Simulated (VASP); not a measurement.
Crystal: Ti.

```xyz
1
Lattice="0.0000 2.0650 2.0650 2.0650 0.0000 2.0650 2.0650 2.0650 0.0000" Properties=species:S:1:pos:R:3 pbc="T T T"
Ti    0.0000    0.0000    0.0000
```

This isn't the form of Ti at room conditions, which is hcp.

| Item | Value |
| --- | --- |
| Program | VASP 6.6.1 |
| Task | relaxation of cell and atoms |
| Functional | PBEsol |
| Potentials or basis | VASP PAW PBE potentials, release 64 (Ti_sv) |
| Cutoff | 500 eV |
| k mesh | 9 × 9 × 9 |
| Occupations | fermi-dirac, width 0.1 eV |
| Spin | no spin polarisation |

At the start: pressure -5.6 GPa; volume 17.61 Å³/atom.

How do energy, volume and symmetry change on relaxing?

Over 3 steps the energy falls by 16.4 meV/atom and the volume is 16.70 Å³/atom (-5.2 %); space group Fm-3m (No. 225, to 0.1 Å) before and after.

Step by step:
```tsv
step	energy change (eV)	largest force (eV/Å)	pressure (GPa)	volume (Å³)
1	0.0000	0.0000	-5.56	17.61
2	-0.0083	0.0000	4.49	16.10
3	-0.0164	0.0000	-0.01	16.70
```

Final structure:
```
Ti
1.0
     0.00000    2.02885    2.02885
     2.02885    0.00000    2.02885
     2.02885    2.02885    0.00000
Ti
1
Direct
  0.00000 0.00000 0.00000
```

Caveat: the PAW data sets were made with another functional, which shifts forces and pressure a little.

Timing: the PBEsol cell relaxation behind this took 21 s of wall time on one MPI rank of Intel Xeon Platinum 8488C (Sapphire Rapids). Launch command: `mpirun -np 1 vasp_std > vasp.out`. The host was shared with other jobs.
